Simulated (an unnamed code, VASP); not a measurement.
# AgRh: VASP beside the unnamed code

```xyz
2
Lattice="2.7689 0.0000 0.0000 -1.3845 2.3980 0.0000 0.0000 0.0000 4.7734" Properties=species:S:1:pos:R:3 pbc="T T T"
Ag    0.0000    0.0000    2.3867
Rh    1.3845    0.7993    0.0000
```

Alike in both runs: functional PBE; k mesh 18 × 18 × 10; occupations gaussian, width 0.1 eV; collinear spin.

The unnamed code relaxed the structure, and its values are those at the end. VASP's run is a single point on that final structure, the one shown.

|  | VASP | unnamed code |
| --- | --- | --- |
| version | VASP 6.6.1 | unnamed code |
| potentials or method | VASP PAW PBE potentials, release 64 (Ag, Rh_pv) | scalar-relativistic, plane waves, PAW |
| plane-wave cutoff (eV) | 520 | 420 |
| valence electrons in the cell | 26 | 36 |

The unnamed code gave:

| Property | Result |
| --- | --- |
| gap on the k mesh at the Fermi level (eV) | none |
| pressure (GPa) | 0.0 |
| net moment per atom (μB) | 0.24 |
| size of the moment on the site where the two differ most (μB) | 0.45 |

**Question.** Which values does VASP return?

**Answer.** gap on the k mesh at the Fermi level (eV): none; pressure (GPa): -0.1; net moment per atom (μB): 0.24; size of the moment on the site where the two differ most (μB): 0.47.

Site moments also hang on the region over which each program counts them. A gap of «none» marks a metal or a gap that the smearing closes. VASP's potentials hold 26 valence electrons a cell and the unnamed code's 36, so a difference there can come from the potentials and not from the codes.

How long it took:

|  | VASP | unnamed code |
| --- | --- | --- |
| wall time | not given | 206 s |
| run on | 1 core | 1 thread |
| processor | Intel Xeon 8259CL | Arm Neoverse V2 |
| launch command | `mpirun -np 1 vasp_std > vasp.out` | `dft run input.yaml --threads 1 --pin off --max-ram 2560MiB --backend cpu --events-out ev --progress --plain --runs-dir out` |

Each time is that of a single run on a host shared with other jobs, which can slow it. The unnamed code's time covers its whole relaxation, of 5 steps. The unnamed code was a development build. These times show the scale of the cost.
